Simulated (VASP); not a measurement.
Wanted: the native input for a VASP 6.6.1 run.

```
Task                   : single point
Functional             : r2SCAN
Potentials or basis    : VASP PAW PBE potentials, release 64 (Cr_pv)
Cutoff                 : 550 eV
k mesh                 : 15 × 15 × 15
Occupations            : fermi-dirac, width 0.1 eV
Spin                   : no spin polarisation
Dipole correction      : no
Further INCAR settings : ALGO = Normal; EDIFF = 1e-06; NBANDS = 12
```

Crystal: Cr.

```xyz
1
Lattice="-1.4150 1.4150 1.4150 1.4150 -1.4150 1.4150 1.4150 1.4150 -1.4150" Properties=species:S:1:pos:R:3 pbc="T T T"
Cr    0.0000    0.0000    0.0000
```

These files were run (other wordings do the same):

POSCAR

```
Cr
1.0
   -1.4149597590      1.4149597590      1.4149597590
    1.4149597590     -1.4149597590      1.4149597590
    1.4149597590      1.4149597590     -1.4149597590
Cr
1
Direct
    0.0000000000      0.0000000000      0.0000000000
```

INCAR.step1

```
SYSTEM = Cr
PREC     = Accurate       ! precision mode
ENCUT    = 550            ! plane-wave cutoff, eV
ISMEAR   = -1             ! smearing method
SIGMA    = 0.1            ! smearing width, eV
LREAL    = .FALSE.        ! projectors in reciprocal space
LASPH    = .TRUE.         ! aspherical terms in the spheres
NELM     = 120            ! most SCF steps
NBANDS   = 12             ! bands
GGA      = PE             ! functional
ALGO     = Normal         ! electronic algorithm
EDIFF    = 1E-5           ! SCF threshold, eV
LWAVE    = .TRUE.         ! write WAVECAR
LCHARG   = .FALSE.        ! write CHGCAR
GGA_COMPAT= .FALSE.
```

INCAR.step2

```
SYSTEM = Cr
PREC     = Accurate       ! precision mode
ENCUT    = 550            ! plane-wave cutoff, eV
EDIFF    = 1E-6           ! SCF threshold, eV
ISMEAR   = -1             ! smearing method
SIGMA    = 0.1            ! smearing width, eV
LREAL    = .FALSE.        ! projectors in reciprocal space
LASPH    = .TRUE.         ! aspherical terms in the spheres
NELM     = 120            ! most SCF steps
ALGO     = Normal         ! electronic algorithm
ISIF     = 2              ! what is computed and relaxed
LWAVE    = .FALSE.        ! write WAVECAR
LCHARG   = .FALSE.        ! write CHGCAR
METAGGA  = R2SCAN         ! meta-GGA
LMIXTAU  = .TRUE.       
NBANDS   = 12             ! bands
ISTART   = 1            
GGA_COMPAT= .FALSE.
```

KPOINTS

```
regular mesh
0
G
  15 15 15
  0 0 0
```

Potentials or basis: VASP PAW PBE potentials, release 64 (Cr_pv).

Command:

```sh
$ cat potpaw_PBE.64/Cr_pv/POTCAR > POTCAR
$ cp INCAR.step1 INCAR
$ mpirun -np 1 vasp_std > vasp.out
$ cp INCAR.step2 INCAR
$ mpirun -np 1 vasp_std > vasp.out
```

It gave:

```yaml
Pressure: 0.6 GPa
Band_gap_on_the_k_mesh: zero (bands 6 and 7 overlap by 3.41 eV)
```

Caveat: the PAW data sets were made with another functional, which shifts forces and pressure a little; the run has no spin polarisation.

It took 2.8 min on 1 thread of Intel Xeon 8259CL, with other jobs on the host, peak memory 0.11 GiB.
